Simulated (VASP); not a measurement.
# GaAs (F-43m) in VASP: vibrations by perturbation theory with PBE

Aim: the vibrations by perturbation theory of GaAs with PBE.

All numbers are computed with VASP 6.6.1; they aren't measurements. Logs are shortened: lines on timing, memory, paths and dates and some standing lists are left out, and cuts for length are marked.

**1. The cell of the first run**

Symmetry: F-43m, No. 216, cubic system. Conventional cell: a = 5.746 Å, b = 5.746 Å, c = 5.746 Å, α = 90.00°, β = 90.00°, γ = 90.00°. Ga (site symmetry -43m) has 4 As at 2.49 Å within 3.3 Å. Within 3.3 Å of As (site symmetry -43m) lie 4 Ga at 2.49 Å.

**2. Vibrations by perturbation theory, PBE**

Contents of INCAR:

```
SYSTEM = GaAs
ALGO = Normal ; EDIFF = 1E-8
ENCUT = 500 ; GGA = PE
GGA_COMPAT = .FALSE. ; IBRION = 8
ISIF = 2 ; ISMEAR = 0
LASPH = .TRUE. ; LCHARG = .FALSE.
LREAL = .FALSE. ; LWAVE = .FALSE.
NELM = 120 ; NSW = 1
PREC = Accurate ; SIGMA = 0.02
```

Contents of KPOINTS:

```
k-points
0
G
  16 16 16
  0 0 0
```

Contents of POSCAR:

```
GaAs
1.0
    0.0000000000      2.8728255702      2.8728255702
    2.8728255702      0.0000000000      2.8728255702
    2.8728255702      2.8728255702      0.0000000000
Ga As
1 1
Direct
    0.0000000000      0.0000000000      0.0000000000
    0.2500000000      0.2500000000      0.2500000000
```

Potentials or basis: VASP PAW PBE potentials, release 64 (Ga_d, As).

Run with:

```bash
$ cat potpaw_PBE.64/Ga_d/POTCAR potpaw_PBE.64/As/POTCAR > POTCAR
$ mpirun -np 1 vasp_std > vasp.out
```

OUTCAR:

```text
SYSTEM = GaAs
   EDIFF = 1E-8
   ENCUT = 500
   GGA = PE
   IBRION = 8
   ISIF = 2
   ISMEAR = 0
   LASPH = .TRUE.
   LREAL = .FALSE.
   NELM = 120
   NSW = 1
   PREC = Accurate

 ion  position               nearest neighbor table
   1  0.000  0.000  0.000-   2 2.49   2 2.49   2 2.49   2 2.49
   2  0.250  0.250  0.250-   1 2.49   1 2.49   1 2.49   1 2.49

  LATTYP: Found a face centered cubic cell.
 ALAT       =     5.7456511404

  Lattice vectors:

 A1 = (   0.0000000000,   2.8728255702,   2.8728255702)
 A2 = (   2.8728255702,   0.0000000000,   2.8728255702)
 A3 = (   2.8728255702,   2.8728255702,   0.0000000000)

Analysis of symmetry for initial positions (statically):
=====================================================================
 Subroutine PRICEL returns:
 Original cell was already a primitive cell.

 Routine SETGRP: Setting up the symmetry group for a
 face centered cubic supercell.

 Subroutine GETGRP returns: Found 24 space group operations
 (whereof 24 operations were pure point group operations)
 out of a pool of 48 trial point group operations.

The static configuration has the point symmetry T_d .

Analysis of symmetry for dynamics (positions and initial velocities):
=====================================================================
 Subroutine PRICEL returns:
 Original cell was already a primitive cell.

 Routine SETGRP: Setting up the symmetry group for a
 face centered cubic supercell.

 Subroutine GETGRP returns: Found 24 space group operations
 (whereof 24 operations were pure point group operations)
 out of a pool of 48 trial point group operations.

The dynamic configuration has the point symmetry T_d .

 Subroutine INISYM returns: Found 24 space group operations
 (whereof 24 operations are pure point group operations),
 and found     1 'primitive' translations

----------------------------------------------------------------------------------------

[... 545 lines left out ...]

 VOLUME and BASIS-vectors are now :
 -----------------------------------------------------------------------------
  energy-cutoff  :      500.00
  volume of cell :       47.42
      direct lattice vectors                 reciprocal lattice vectors
     0.000000000  2.872825570  2.872825570    -0.174044678  0.174044678  0.174044678
     2.872825570  0.000000000  2.872825570     0.174044678 -0.174044678  0.174044678
     2.872825570  2.872825570  0.000000000     0.174044678  0.174044678 -0.174044678

 POSITION                                       TOTAL-FORCE (eV/Angst)
 -----------------------------------------------------------------------------------
      0.00000      0.00000      0.00000         0.000000      0.000000      0.000000
      1.43641      1.43641      1.43641        -0.000000     -0.000000     -0.000000
 -----------------------------------------------------------------------------------
    total drift:                                0.000000      0.000000      0.000000

  FREE ENERGIE OF THE ION-ELECTRON SYSTEM (eV)
  ---------------------------------------------------
  free  energy   TOTEN  =        -8.2766157341 eV

  energy  without entropy=       -8.2766157341  energy(sigma->0) =       -8.27661573

[... ionic steps 2 to 3 ...]

--------------------------------------- Ionic step        4  -------------------------------------------

------------------------ aborting loop because EDIFF is reached ----------------------------------------

[... ionic steps 5 to 6 ...]

--------------------------------------- Ionic step        7  -------------------------------------------

 Free energy of the ion-electron system (eV)
  ---------------------------------------------------
  ---------------------------------------------------
  free energy    TOTEN  =        -0.04378013 eV

  energy without entropy =       -0.04378013

------------------------ aborting loop because EDIFF is reached ----------------------------------------

 INTERNAL STRAIN TENSOR  FOR ION    2  DIRECTION 1   (eV/Angst):
 -----------------------------------------------------------------------------
     0.00452  0.00000  0.00000
     0.00000 -0.00104 -5.99778
     0.00000 -5.99778 -0.00104

 INTERNAL STRAIN TENSOR FOR ION    2 for displacements in x,y,z  (eV/Angst):
          X           Y           Z          XY          YZ          ZX
  --------------------------------------------------------------------------------
  x     0.00000    -0.00000    -0.00000     0.00000    -5.99778     0.00000
  y    -0.00000     0.00000    -0.00000     0.00000     0.00000    -5.99778
  z    -0.00000    -0.00000     0.00000    -5.99778     0.00000     0.00000

 SECOND DERIVATIVES (NOT SYMMETRIZED)
 ------------------------------------
               1X          1Y          1Z          2X          2Y          2Z
  1X    -8.440458    0.000000    0.000000    8.440458    0.000000    0.000000
  1Y     0.000000   -8.440458    0.000000    0.000000    8.440458    0.000000
  1Z     0.000000    0.000000   -8.440458    0.000000    0.000000    8.440458
  2X     8.485243    0.000000    0.000000   -8.485243    0.000000    0.000000
  2Y     0.000000    8.485243    0.000000    0.000000   -8.485243    0.000000
  2Z     0.000000    0.000000    8.485243    0.000000    0.000000   -8.485243

 Eigenvectors and eigenvalues of the dynamical matrix
 ----------------------------------------------------

   1 f  =    7.567419 THz    47.547497 2PiTHz  252.421934 cm-1    31.296317 meV
             X         Y         Z           dx          dy          dz
      0.000000  0.000000  0.000000     0.000000   -0.000000    0.718784
      1.436413  1.436413  1.436413     0.000000    0.000000   -0.695234
[... 21 lines left out ...]
   6 f/i=    0.010006 THz     0.062869 2PiTHz    0.333764 cm-1     0.041381 meV
             X         Y         Z           dx          dy          dz
      0.000000  0.000000  0.000000     0.000000    0.657933    0.224664
      1.436413  1.436413  1.436413     0.000000    0.680220    0.232274

--------------------------------------------------------------------------------------------------------

 ELASTIC MODULI CONTR FROM IONIC RELAXATION (kBar)
 Direction    XX          YY          ZZ          XY          YZ          ZX
 --------------------------------------------------------------------------------
 XX          -0.0000     -0.0000     -0.0000     -0.0000      0.0000     -0.0000
 YY          -0.0000     -0.0000     -0.0000     -0.0000     -0.0000      0.0000
 ZZ          -0.0000     -0.0000     -0.0000      0.0000     -0.0000     -0.0000
 XY          -0.0000     -0.0000      0.0000   -141.8733      0.0000      0.0000
 YZ           0.0000     -0.0000     -0.0000      0.0000   -141.8733      0.0000
 ZX          -0.0000      0.0000     -0.0000      0.0000      0.0000   -141.8733
 --------------------------------------------------------------------------------
```

It took 14 min on 1 thread of Oxide Virtual Turin-like, shared host; peak memory 0.84 GiB.

What came out:

* Highest phonon frequency at Γ, LO-TO splitting left out: 252 cm⁻¹

Phonon frequencies in cm⁻¹ (negative: imaginary):
```csv
q point,frequencies
"(0.000, 0.000, 0.000)",0 0 0 252 252 252
```
